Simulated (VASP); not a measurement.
A run of VASP 6.6.1 is set up as follows.

INCAR

```
  PREC = Accurate
  ENCUT = 520
  EDIFF = 1E-6
  ISMEAR = -1
  SIGMA = 0.05
  LREAL = F
  LASPH = T
  NELM = 100
  ALGO = Normal
  ISIF = 2
  LWAVE = F
  LCHARG = T
  LELF = T
  LVHAR = T
  NBANDS = 11
```

The input KPOINTS:

```
Automatic mesh
0
Gamma
  17 17 17
```

Contents of POSCAR:

```
Ni
1.0
   -1.2627517929      1.2627517929      1.2627517929
    1.2627517929     -1.2627517929      1.2627517929
    1.2627517929      1.2627517929     -1.2627517929
Ni
1
Direct
    0.0000000000      0.0000000000      0.0000000000
```

Potentials or basis: VASP PAW LDA potentials, release 64 (Ni).

Run with:

```console
$ cat potpaw_LDA.64/Ni/POTCAR > POTCAR
$ mpirun -np 1 vasp_std > vasp.out
```

Question: Estimate the pressure.

Answer: 94.3 GPa.

Question: Estimate the band gap on the k mesh.

Answer: Zero (bands 5 and 6 overlap by 1.57 eV).

Caveat: the cell stands under pressure; the run has no spin polarisation. Spin polarisation is off, so any magnetic state and its effect on volume and gap are missing.

Cost: the LDA single point behind this took 11 s of wall time on one MPI rank of Intel Xeon 8259CL. The host was shared, so the time is rough.
